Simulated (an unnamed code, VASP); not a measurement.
**InSb in VASP and in the unnamed code**

File INCAR:

```
SYSTEM = InSb
ALGO = Normal
EDIFF = 1E-6
ENCUT = 520
GGA = PS
ISIF = 2
ISMEAR = 0
LASPH = .TRUE.
LCHARG = .TRUE.
LELF = .TRUE.
LREAL = .FALSE.
LVHAR = .TRUE.
LWAVE = .FALSE.
NBANDS = 16
NELM = 80
PREC = Accurate
SIGMA = 0.15
```

File KPOINTS:

```
k-points
0
G
  12 12 12
  0 0 0
```

Contents of POSCAR:

```
InSb
1.0
    4.3787998000      0.0000000000      0.0000000000
    0.0000000000      4.3787998000      0.0000000000
    0.0000000000      0.0000000000      3.8076520000
In Sb
1 1
Direct
    0.0000000000      0.0000000000      0.0000000000
    0.5000000000      0.5000000000      0.5000000000
```

Input for the unnamed code:

```yaml
crystal:
  lattice:
    - [4.3787998, 0.0, 0.0]
    - [0.0, 4.3787998, 0.0]
    - [0.0, 0.0, 3.807652]
  atoms:
    - { symbol: In, position: [0.0, 0.0, 0.0] }
    - { symbol: Sb, position: [0.5, 0.5, 0.5] }
basis:
  ecutwfc: 420
kpoints:
  mp_grid: { grid: [12, 12, 12] }
hamiltonian:
  xc: pbesol
scf:
  occupations: { method: gaussian, width: 0.15 }
output:
  forces: true
  stress: true
  eigenvalues: true
```

Change from the starting cell: strain +0.1500 x Voigt [1, 1, 0, 0, 0, 0], atoms carried along.

Alike in both runs: task single point; functional PBEsol; k mesh 12 × 12 × 12; occupations gaussian, width 0.15 eV; no spin polarisation.

|  | VASP | unnamed code |
| --- | --- | --- |
| version | VASP 6.6.1 | unnamed code |
| potentials or method | VASP PAW PBE potentials, release 64 (In_d, Sb) | scalar-relativistic, plane waves, PAW |
| plane-wave cutoff (eV) | 520 | 420 |
| valence electrons in the cell | 18 | 28 |

The unnamed code gave:

```
gap on the k mesh at the Fermi level (eV)                     : none
pressure (GPa)                                                : -8.0
traceless stress, the component that is largest in VASP (GPa) : -0.87
```

Task: Which values does VASP return?

Result: gap on the k mesh at the Fermi level (eV): none; pressure (GPa): -8.0; traceless stress, the component that is largest in VASP (GPa): -0.88.

VASP's potentials were made for PBE, not for PBEsol. A gap of «none» marks a metal or a gap that the smearing closes. With one functional, cell and mesh, what is left measures potentials, basis and numerics. VASP's potentials hold 18 valence electrons a cell and the unnamed code's 28, so a difference there can come from the potentials and not from the codes.

Neither program's run includes spin-orbit coupling.
